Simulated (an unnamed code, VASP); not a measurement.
**Two plane-wave programs on SrAg3**

```
Sr Ag
1.0
     4.57234    0.00000    0.00000
     0.00000    4.57234    0.00000
     0.00000    0.00000    4.57234
Sr Ag
1 3
Cartesian
  0.0000 0.0000 0.0000
  0.0000 2.2862 2.2862
  2.2862 0.0000 2.2862
  2.2862 2.2862 0.0000
```

Alike in both runs: functional PBE; k mesh 10 × 10 × 10; occupations gaussian, width 0.1 eV; no spin polarisation.

The unnamed code relaxed the structure, and its values are those at the end. VASP's run is a single point on that final structure, the one shown.

|  | VASP | unnamed code |
| --- | --- | --- |
| version | VASP 6.6.1 | unnamed code |
| potentials or method | VASP PAW PBE potentials, release 64 (Sr_sv, Ag) | scalar-relativistic, plane waves, PAW |
| plane-wave cutoff (eV) | 520 | 420 |
| valence electrons in the cell | 43 | 67 |

VASP gave:

| Property | Result |
| --- | --- |
| gap on the k mesh at the Fermi level (eV) | none |
| pressure (GPa) | 0.1 |

Question: Which values does the unnamed code return?

Answer: gap on the k mesh at the Fermi level (eV): none; pressure (GPa): 0.0.

A gap of «none» marks a metal or a gap that the smearing closes. VASP's potentials hold 43 valence electrons a cell and the unnamed code's 67, so a difference there can come from the potentials and not from the codes.

Run times:

|  | unnamed code | VASP |
| --- | --- | --- |
| wall time | 58 s | not given |
| run on | 1 thread | 1 core |
| processor | Arm Neoverse V1 | virtual AMD Turin |
| launch command | `dft run input.yaml --threads 1 --pin off --max-ram 2560MiB --backend cpu --events-out ev --progress --plain --runs-dir out` | `mpirun -np 1 vasp_std > vasp.out` |

Each run was timed once on a shared host, so it is rough. The unnamed code's time covers its whole relaxation, of 5 steps. The unnamed code was a development build.
